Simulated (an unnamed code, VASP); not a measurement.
**Two plane-wave programs on TiH**

```
Ti H
1.0
     0.00000    2.05162    2.05162
     2.09942    0.00000    2.05162
     2.09942    2.05162    0.00000
Ti H
1 1
Direct
  0.99943 0.00057 0.00057
  0.52720 0.47280 0.47280
```

Change from the starting cell: mode 4 frozen in at -0.112 Å, normal strain along x +0.0233.

Alike in both runs: task single point; functional LDA; k mesh 18 × 18 × 18; occupations gaussian, width 0.15 eV; no spin polarisation.

|  | VASP | unnamed code |
| --- | --- | --- |
| version | VASP 6.6.1 | unnamed code |
| potentials or method | VASP PAW LDA potentials, release 64 (Ti_sv, H) | scalar-relativistic, plane waves, PAW |
| plane-wave cutoff (eV) | 520 | 520 |
| valence electrons in the cell | 13 | 13 |

```tsv
	VASP	unnamed code	unnamed code less VASP
gap on the k mesh at the Fermi level (eV)	none	none	-
pressure (GPa)	-3.0	-3.1	-0.12
traceless stress, the component that is largest in VASP (GPa)	2.43	2.42	-0.005
rms of the force components (eV/Å)	0.164	0.162	-0.0017
```

LDA's correlation is that of Perdew and Zunger in VASP and of Perdew and Wang (1992) in the unnamed code. Atom by atom the forces differ by 0.002 eV/Å (rms over components). A gap of «none» marks a metal or a gap that the smearing closes.

How long it took:

- unnamed code: 4.3 s of wall time on 1 thread of an AMD EPYC 9R45 (Zen 5), started by `dft run input.yaml --threads 1 --pin off --max-ram 2048MiB --backend cpu --events-out ev --progress --plain --runs-dir out`.

Each run was timed once on a host shared with other jobs, which can slow it. A run may also have computed things that aren't shown. The unnamed code was a development build. These times show the scale of the cost.
